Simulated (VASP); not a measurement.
# ZrS2: single point with PBE+D3(BJ)

System: ZrS2, a slab with vacuum.

```xyz
3
Lattice="3.5030 0.0000 0.0000 -1.7515 3.0337 0.0000 0.0000 0.0000 32.0000" Properties=species:S:1:pos:R:3 pbc="T T T"
Zr    0.0000    0.0000   16.0000
S     0.0000    2.0225   17.5245
S     1.7515    1.0112   14.4755
```

This cell differs from its parent crystal: biaxial strain -0.040, then relaxed in part.

```json
{
 "Program": "VASP 6.6.1",
 "Task": "single point",
 "Functional": "PBE",
 "Dispersion": "D3(BJ)",
 "Potentials or basis": "VASP PAW PBE potentials, release 64 (Zr_sv, S)",
 "Cutoff": "400 eV",
 "k mesh": "9 × 9 × 1",
 "Occupations": "gaussian, width 0.02 eV",
 "Spin": "no spin polarisation",
 "Dipole correction": "yes",
 "Further INCAR settings": "ALGO = Normal; EDIFF = 1e-06; NBANDS = 19; NELMDL = -8"
}
```

| Item | Value |
| --- | --- |
| Largest force | 0.011 eV/Å |
| Band gap on the k mesh | 0.59 eV (least direct gap 1.54 eV) |
| Dispersion energy per atom | -0.265 eV |

Forces on the atoms (eV/Å):
```
Zr   0.000  0.000  0.000
S    0.000  0.000  0.011
S    0.000  0.000 -0.011
```

Levels at points of the mesh, in eV from the valence-band top:
```
           k point  band 8  band 9  band 10  band 11  band 12  band 13  band 14  band 15  band 16  band 17
(0.00, 0.00, 0.00)   -2.59   -2.59    -1.39     0.00     0.00     1.61     1.61     2.06     5.03     5.03
```

Wall time 63 s on 1 thread of AMD EPYC 9R45 96-Core Processor (Zen 5), with other jobs on the host, peak memory 0.32 GiB.

Caveat: the cell differs from its parent crystal (biaxial strain -0.040, then relaxed in part); semilocal functionals underestimate gaps, and a narrow one can read as zero.
